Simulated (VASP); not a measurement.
**Fe: single point with r2SCAN**

Fe:

```
Fe
1.0
    -1.38298    1.38298    1.38298
     1.38298   -1.38298    1.38298
     1.38298    1.38298   -1.38298
Fe
1
Direct
  0.00000 0.00000 0.00000
```

This cell differs from its parent crystal: volume scaled by 1.04.

```
Program                : VASP 6.6.1
Task                   : single point
Functional             : r2SCAN
Potentials or basis    : VASP PAW PBE potentials, release 64 (Fe)
Cutoff                 : 520 eV
k mesh                 : 26 × 26 × 26
Occupations            : fermi-dirac, width 0.1 eV
Spin                   : no spin polarisation
Dipole correction      : no
Further INCAR settings : ALGO = Normal; EDIFF = 1e-06; NBANDS = 10
```

```yaml
Pressure: -9.9 GPa
Band_gap_on_the_k_mesh: zero (band 4 reaches 7.48 eV, above the bottom of band 5 at 5.43 eV)
```

Levels at points of the mesh, in eV from the Fermi level:
| k point | band 2 | band 3 | band 4 | band 5 | band 6 | band 7 |
| --- | --- | --- | --- | --- | --- | --- |
| (0.00, 0.00, 0.00) | -1.91 | -1.91 | -1.91 | 0.01 | 0.01 | 26.77 |
| (0.50, 0.00, 0.00) | -3.24 | -0.05 | 0.27 | 0.36 | 1.27 | 8.77 |
| (0.50, 0.50, 0.50) | -4.77 | 0.95 | 0.95 | 0.95 | 10.99 | 10.99 |

It took 120 s on 1 thread of AMD EPYC 9R45 96-Core Processor (Zen 5) (shared host), peak memory 0.14 GiB.

Caveat: the PAW data sets were made with another functional, which shifts forces and pressure a little; the run has no spin polarisation. Spin polarisation is off, so any magnetic state and its effect on volume and gap are missing.
